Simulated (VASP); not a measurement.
# C3S8 (P-1) in VASP: single point with PBE

Aim: the single point of C3S8 with PBE.

Everything below comes from runs of VASP 6.6.1. Logs are shortened: lines on timing, memory, paths and dates and some standing lists are left out, and cuts for length are marked.

**1. The cell of the first run**

The typed cell holds 22 atoms: a = 4.801 Å, b = 9.372 Å, c = 12.481 Å, α = 99.84°, β = 97.63°, γ = 91.37°.

**2. Single point, PBE**

Contents of INCAR:

```
SYSTEM = C3S8
PREC     = Accurate       ! precision mode
ENCUT    = 600            ! plane-wave cutoff, eV
EDIFF    = 1E-6           ! SCF threshold, eV
ISMEAR   = 0              ! smearing method
SIGMA    = 0.1            ! smearing width, eV
LREAL    = .FALSE.        ! projectors in reciprocal space
LASPH    = .TRUE.         ! aspherical terms in the spheres
NELM     = 120            ! most SCF steps
ALGO     = Normal         ! electronic algorithm
ISIF     = 2              ! what is computed and relaxed
LWAVE    = .FALSE.        ! write WAVECAR
LCHARG   = .FALSE.        ! write CHGCAR
GGA      = PE             ! functional
NBANDS   = 77             ! bands
GGA_COMPAT= .FALSE.
```

Contents of KPOINTS:

```
regular mesh
0
G
  4 2 2
  0 0 0
```

Contents of POSCAR:

```
C3S8
1.0
    4.8003495087      0.0426384535     -0.0455712285
   -0.3066439517      9.3665948134      0.1236607726
   -1.5207522370     -2.3454828913     12.1641339108
C S
6 16
Direct
    0.6401130340      0.9713189007      0.3135446938
    0.3598869660      0.0286810993      0.6864553062
    0.3528367443      0.2091944131      0.3190224620
    0.6471632557      0.7908055869      0.6809775380
    0.3156964203      0.1439224532      0.2106275286
    0.6843035797      0.8560775468      0.7893724714
    0.8361592211      0.8381657556      0.3453739644
    0.1638407789      0.1618342444      0.6546260356
    0.5663683417      0.1203738755      0.4086165615
    0.4336316583      0.8796261245      0.5913834385
    0.4870468828      0.9827489328      0.1803630650
    0.5129531172      0.0172510672      0.8196369350
    0.1940187901      0.3658582439      0.3781789699
    0.8059812099      0.6341417561      0.6218210301
    0.3942818017      0.5376742646      0.3286786429
    0.6057181983      0.4623257354      0.6713213571
    0.1699296938      0.5527957917      0.1770199062
    0.8300703062      0.4472042083      0.8229800938
    0.3085221515      0.3815202562      0.0719450324
    0.6914778485      0.6184797438      0.9280549676
    0.0998230368      0.1985824210      0.1005392185
    0.9001769632      0.8014175790      0.8994607815
```

Potentials or basis: VASP PAW PBE potentials, release 64 (C, S).

On the command line:

```bash
> cat potpaw_PBE.64/C/POTCAR potpaw_PBE.64/S/POTCAR > POTCAR
> mpirun -np 1 vasp_std > vasp.out
```

OUTCAR:

```text
SYSTEM = C3S8
   PREC = Accurate
   ENCUT = 600
   EDIFF = 1E-6
   ISMEAR = 0
   LREAL = .FALSE.
   LASPH = .TRUE.
   NELM = 120
   ISIF = 2
   GGA = PE

 ion  position               nearest neighbor table
   1  0.640  0.971  0.314-   7 1.65   9 1.75  11 1.75
   2  0.360  0.029  0.686-   8 1.65  10 1.75  12 1.75
   3  0.353  0.209  0.319-   5 1.37   9 1.75  13 1.76
   4  0.647  0.791  0.681-   6 1.37  10 1.75  14 1.76
   5  0.316  0.144  0.211-   3 1.37  11 1.75  21 1.76
   6  0.684  0.856  0.789-   4 1.37  12 1.75  22 1.76
   7  0.836  0.838  0.345-   1 1.65
   8  0.164  0.162  0.655-   2 1.65
   9  0.566  0.120  0.409-   3 1.75   1 1.75
  10  0.434  0.880  0.591-   4 1.75   2 1.75
  11  0.487  0.983  0.180-   5 1.75   1 1.75
  12  0.513  0.017  0.820-   6 1.75   2 1.75
  13  0.194  0.366  0.378-   3 1.76  15 2.08
  14  0.806  0.634  0.622-   4 1.76  16 2.08
  15  0.394  0.538  0.329-  17 2.08  13 2.08
  16  0.606  0.462  0.671-  18 2.08  14 2.08
  17  0.170  0.553  0.177-  19 2.07  15 2.08
  18  0.830  0.447  0.823-  20 2.07  16 2.08
  19  0.309  0.382  0.072-  21 2.07  17 2.07
  20  0.691  0.618  0.928-  22 2.07  18 2.07
  21  0.100  0.199  0.101-   5 1.76  19 2.07
  22  0.900  0.801  0.899-   6 1.76  20 2.07

  LATTYP: Found a triclinic cell.
 ALAT       =    14.2697332713
 B/A-ratio  =     0.6568047618
 C/A-ratio  =     0.3364292153
 COS(alpha) =     0.0239640567
 COS(beta)  =     0.1318542526
 COS(gamma) =     0.5072733995

  Lattice vectors:

 A1 = (  -1.8273961887,   7.0211119221,  12.2877946834)
 A2 = (  -0.3066439517,   9.3665948134,   0.1236607726)
 A3 = (  -4.8003495087,  -0.0426384535,   0.0455712285)

Analysis of symmetry for initial positions (statically):
=====================================================================
 Subroutine PRICEL returns:
 Original cell was already a primitive cell.

 Routine SETGRP: Setting up the symmetry group for a
 triclinic supercell.

 Subroutine GETGRP returns: Found  2 space group operations
 (whereof  2 operations were pure point group operations)
 out of a pool of  2 trial point group operations.

The static configuration has the point symmetry S_2 .

Analysis of symmetry for dynamics (positions and initial velocities):
=====================================================================
 Subroutine PRICEL returns:
 Original cell was already a primitive cell.

 Routine SETGRP: Setting up the symmetry group for a
 triclinic supercell.

 Subroutine GETGRP returns: Found  2 space group operations
 (whereof  2 operations were pure point group operations)
 out of a pool of  2 trial point group operations.

The dynamic configuration has the point symmetry S_2 .

 Subroutine INISYM returns: Found  2 space group operations
 (whereof  2 operations are pure point group operations),
 and found     1 'primitive' translations

----------------------------------------------------------------------------------------

                                     Primitive cell

  volume of cell :     547.7965

  direct lattice vectors                    reciprocal lattice vectors
     4.800349509  0.042638453 -0.045571228     0.208520050  0.006465906  0.027315796
    -0.306643952  9.366594813  0.123660773    -0.000751690  0.106467985  0.020435134
    -1.520752237 -2.345482891 12.164133911     0.000788833 -0.001058132  0.082103485

  length of vectors
     4.800755168  9.372428762 12.481191095     0.210400979  0.108413982  0.082114093

  position of ions in fractional coordinates (direct lattice)
     0.640113034  0.971318901  0.313544694
     0.359886966  0.028681099  0.686455306
     0.352836744  0.209194413  0.319022462
     0.647163256  0.790805587  0.680977538
     0.315696420  0.143922453  0.210627529
     0.684303580  0.856077547  0.789372471
[... 14 lines left out ...]
     0.099823037  0.198582421  0.100539219
     0.900176963  0.801417579  0.899460781

  ion indices of the primitive-cell ions
   primitive index   ion index
                 1           1
                 2           2
                 3           3
                 4           4
                 5           5
                 6           6
[... 14 lines left out ...]
                21          21
                22          22

----------------------------------------------------------------------------------------

 KPOINTS: regular mesh

Automatic generation of k-mesh.
 Grid dimensions read from file:
 generate k-points for:    4    2    2

 Generating k-lattice:

  Cartesian coordinates                     Fractional coordinates (reciprocal lattice)
     0.052130012  0.001616476  0.006828949     0.250000000 -0.000000000  0.000000000
    -0.000375845  0.053233992  0.010217567    -0.000000000  0.500000000  0.000000000
     0.000394416 -0.000529066  0.041051743    -0.000000000  0.000000000  0.500000000

  Length of vectors
     0.052600245  0.054206991  0.041057046

  Shift w.r.t. Gamma in fractional coordinates (k-lattice)
     0.000000000  0.000000000  0.000000000

 Subroutine IBZKPT returns following result:
 ===========================================

 Found     12 irreducible k-points:

 Following reciprocal coordinates:
            Coordinates               Weight
  0.000000  0.000000  0.000000      1.000000
  0.250000  0.000000 -0.000000      2.000000
  0.500000  0.000000 -0.000000      1.000000
  0.000000  0.500000  0.000000      1.000000
  0.250000  0.500000 -0.000000      2.000000
  0.500000  0.500000 -0.000000      1.000000
  0.000000  0.000000  0.500000      1.000000
  0.250000  0.000000  0.500000      2.000000
  0.500000  0.000000  0.500000      1.000000
  0.000000  0.500000  0.500000      1.000000
  0.250000  0.500000  0.500000      2.000000
  0.500000  0.500000  0.500000      1.000000
   k-points           NKPTS =     12   k-points in BZ     NKDIM =     12   number of bands    NBANDS=     77
   number of dos      NEDOS =    301   number of ions     NIONS =     22
   total plane-waves  NPLWV = 320000
   dimension x,y,z NGX =    40 NGY =   80 NGZ =  100
   dimension x,y,z NGXF=    80 NGYF=  160 NGZF=  200
   ions per type =               6  16
   NGX,Y,Z   is equivalent  to a cutoff of  13.85, 14.19, 13.32 a.u.
   NGXF,Y,Z  is equivalent  to a cutoff of  27.70, 28.38, 26.64 a.u.
 SYSTEM =  C3S8
   PREC   = accura    normal or accurate (medium, high low for compatibility)
   ISTART =      0    job   : 0-new  1-cont  2-samecut
   ICHARG =      2    charge: 1-file 2-atom 10-const
   ISPIN  =      1    spin polarized calculation?
   LNONCOLLINEAR =      F non collinear calculations
   LSORBIT =      F    spin-orbit coupling
   LASPH  =      T    aspherical Exc in radial PAW
   ENCUT  =  600.0 eV  44.10 Ry    6.64 a.u.   9.59 18.72 24.93*2*pi/ulx,y,z
   NELM   =    120;   NELMIN=  2; NELMDL= -5     # of ELM steps
   EDIFF  = 0.1E-05   stopping-criterion for ELM
   LREAL  =      F    real-space projection
   EDIFFG = 0.1E-04   stopping-criterion for IOM
   NSW    =      0    number of steps for IOM
   IBRION =     -1    ionic relax: 0-MD 1-quasi-New 2-CG
   NFREE  =      0    steps in history (QN), initial steepest desc. (CG)
   ISIF   =      2    stress and relaxation
   ISYM   =      2    0-nonsym 1-usesym 2-fastsym
   POTIM  = 0.5000    time-step for ionic-motion
   TEBEG  =    0.0;   TEEND  =   0.0 temperature during run
   PSTRESS=    0.0 pullay stress
   NELECT =     120.0000    total number of electrons
   NUPDOWN=      -1.0000    fix difference up-down
   EMIN   =  10.00;   EMAX   =-10.00  energy-range for DOS
   EFERMI =   0.00;   METHOD = LEGACY
   ISMEAR =     0;   SIGMA  =   0.10  broadening in eV -4-tet -1-fermi 0-gaus
   EFERMI_NEDOS =   21; number of points for ismear=-14 and -15
   IALGO  =     38    algorithm
   IMIX   =      4    mixing-type and parameters
     AMIX     =   0.40;   BMIX     =  1.00
     AMIX_MAG =   1.60;   BMIX_MAG =  1.00
  volume/ion in A,a.u.               =      24.90       168.03
  Fermi-wavevector in a.u.,A,eV,Ry     =   0.986875  1.864923 13.251017  0.973922
  Thomas-Fermi vector in A             =   2.118288
   LORBIT       =      0    0 simple, 1 ext, 2 COOP (PROOUT), +10 PAW based schemes
   GGA     = PE    functional components
   LHFCALC =     F    Hartree Fock is set to
   AEXX    =    0.0000 exact exchange contribution
   IVDW    =     0    specifies the selected vdW correction
   LEPSILON=     F    determine dielectric tensor
   LRPA    =     F    only Hartree local field effects (RPA)
 non-spin polarized calculation
 Gauss-broadening in eV      SIGMA  =   0.10
  energy-cutoff  :      600.00
  volume of cell :      547.80
 maximum number of plane-waves:     18326
 NGX is ok and might be reduce to    40

 number of electron     120.0000001 magnetization

 Free energy of the ion-electron system (eV)
  ---------------------------------------------------
  ext. energy  EPLUGINS =         0.00000000
  ---------------------------------------------------
  free energy    TOTEN  =      -116.48743995 eV

  energy without entropy =     -116.48743995  energy(sigma->0) =     -116.48743995

 E-fermi :   1.5596     XC(G=0):  -7.6583

 val. band max:        1.0974399083   @ k =   0.5000   0.0000   0.5000
 cond. band min:       2.7562045931   @ k =   0.0000   0.5000   0.5000
 fundamental gap:      1.6587646848
 Fermi energy:         1.5596005615

 k-point     1 :       0.0000    0.0000    0.0000
  band No.  band energies     occupation
      1     -16.7003      2.00000
      2     -16.6774      2.00000
      3     -15.0391      2.00000
      4     -14.9915      2.00000
      5     -14.4161      2.00000
      6     -14.3623      2.00000
[... 64 lines left out ...]
     71       4.7916      0.00000
     72       4.8667      0.00000

 k-point     2 :       0.2500    0.0000   -0.0000
  band No.  band energies     occupation
      1     -16.6771      2.00000
      2     -16.6582      2.00000
      3     -15.0281      2.00000
      4     -14.9973      2.00000
      5     -14.3880      2.00000
      6     -14.3462      2.00000
[... 742 lines left out ...]
 k-point    12 :       0.5000    0.5000    0.5000
  band No.  band energies     occupation
      1     -16.6500      2.00000
      2     -16.6395      2.00000
      3     -15.0239      2.00000
      4     -15.0143      2.00000
      5     -14.3511      2.00000
      6     -14.3401      2.00000
[... 64 lines left out ...]
     71       4.8610      0.00000
     72       5.0260      0.00000
 [bands above 72 left out]

------------------------ aborting loop because EDIFF is reached ----------------------------------------

  FORCE on cell =-STRESS in cart. coord.  units (eV):
  Direction    XX          YY          ZZ          XY          YZ          ZX
  --------------------------------------------------------------------------------------
  -------------------------------------------------------------------------------------
  Total        0.0094032     -1.6691980     -0.9324140      0.7001889      0.1060672     -0.1667815
  in kB        0.0275022     -4.8820157     -2.7270939      2.0478895      0.3102219     -0.4877971
  external PRESSURE =      -2.5272025 kB  Pullay stress =       0.0000000 kB

 VOLUME and BASIS-vectors are now :
 -----------------------------------------------------------------------------
  energy-cutoff  :      600.00
  volume of cell :      547.80
      direct lattice vectors                 reciprocal lattice vectors
     4.800349509  0.042638453 -0.045571228     0.208520050  0.006465906  0.027315796
    -0.306643952  9.366594813  0.123660773    -0.000751690  0.106467985  0.020435134
    -1.520752237 -2.345482891 12.164133911     0.000788833 -0.001058132  0.082103485

 POSITION                                       TOTAL-FORCE (eV/Angst)
 -----------------------------------------------------------------------------------
      2.29809      8.38983      3.90494         0.041887     -0.055269      0.017017
      0.67486     -1.32608      8.33728        -0.041887      0.055269     -0.017017
      1.14444      1.22622      3.89042         0.015632      0.005151      0.103898
      1.82852      5.83753      8.35180        -0.015632     -0.005151     -0.103898
      1.15101      0.86750      2.56551         0.000353     -0.034984     -0.125326
      1.82195      6.19625      9.67671        -0.000353      0.034984      0.125326
[... 14 lines left out ...]
      0.26540      1.62848      1.24298         0.092998      0.058203      0.054734
      2.70756      5.43527     10.99924        -0.092998     -0.058203     -0.054734
 -----------------------------------------------------------------------------------
    total drift:                                0.000000      0.000000     -0.000000

  FREE ENERGIE OF THE ION-ELECTRON SYSTEM (eV)
  ---------------------------------------------------
  free  energy   TOTEN  =      -116.4874399522 eV

  energy  without entropy=     -116.4874399522  energy(sigma->0) =     -116.48743995
```

It took 30 min on 1 thread of Intel Xeon 8259CL, shared host; peak memory 0.84 GiB.

What came out:

* Free energy: -116.4874 eV
* Pressure: -0.3 GPa
* Largest force: 0.178 eV/Å
* Band gap on the k mesh: 1.66 eV (least direct gap 1.74 eV)

Forces in eV/Å, atoms in the order of the input:
```
C    0.042 -0.055  0.017
C   -0.042  0.055 -0.017
C    0.016  0.005  0.104
C   -0.016 -0.005 -0.104
C    0.000 -0.035 -0.125
C    0.000  0.035  0.125
S   -0.103  0.141 -0.032
S    0.103 -0.141  0.032
S   -0.011 -0.001 -0.119
S    0.011  0.001  0.119
S   -0.030  0.062  0.132
S    0.030 -0.062 -0.132
S    0.073  0.026 -0.071
S   -0.073 -0.026  0.071
S   -0.078 -0.078 -0.076
S    0.078  0.078  0.076
S    0.072 -0.104  0.037
S   -0.072  0.104 -0.037
S   -0.082 -0.012  0.084
S    0.082  0.012 -0.084
S    0.093  0.058  0.055
S   -0.093 -0.058 -0.055
```

Stress tensor (GPa, compression positive):
```
 0.00  0.20 -0.05
 0.20 -0.49  0.03
-0.05  0.03 -0.27
```

Caveat: this functional lacks dispersion, which holds the molecules together, so the pressure and a relaxed volume are unreliable.
